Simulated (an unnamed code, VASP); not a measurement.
KI: VASP beside the unnamed code

```
K I
1.0
     0.00000    3.96589    3.96589
     3.96589    0.00000    3.96589
     3.96589    3.96589    0.00000
K I
1 1
Cartesian
  0.0000 0.0000 0.0000
  1.9829 1.9829 1.9829
```

Alike in both runs: task single point; functional PBE-based global hybrid with a share of 0.2 of exact exchange; k mesh 4 × 4 × 4; no spin polarisation.

|  | VASP | unnamed code |
| --- | --- | --- |
| version | VASP 6.6.1 | unnamed code |
| potentials or method | VASP PAW PBE potentials, release 64 (K_sv, I) | plane waves |
| plane-wave cutoff (eV) | 520 | 420 |
| occupations | gaussian, width 0.01 eV | fixed |
| valence electrons in the cell | 16 | 26 |

|  | VASP | unnamed code | unnamed code less VASP |
| --- | --- | --- | --- |
| gap on the k mesh at the Fermi level (eV) | 5.26 | 5.26 | -0.004 |
| pressure (GPa) | 0.1 | 0.1 | +0.01 |

VASP's potentials were made for PBE, not for PBE-based global hybrid. VASP's potentials hold 16 valence electrons a cell and the unnamed code's 26, so a difference there can come from the potentials and not from the codes. The unnamed code's warnings: stress exchange threshold loose, stress scf threshold loose.

Spin-orbit coupling is off throughout.

Run times:

- unnamed code: 10 s of wall time on 4 threads of an Arm Neoverse V2, started by `dft run input.yaml --threads 4 --pin off --max-ram 3686MiB --backend cpu --events-out ev --progress --plain --runs-dir out`.

Each run was timed once on a host shared with other jobs, which can slow it. A run may also have computed things that aren't shown. The unnamed code was a development build.
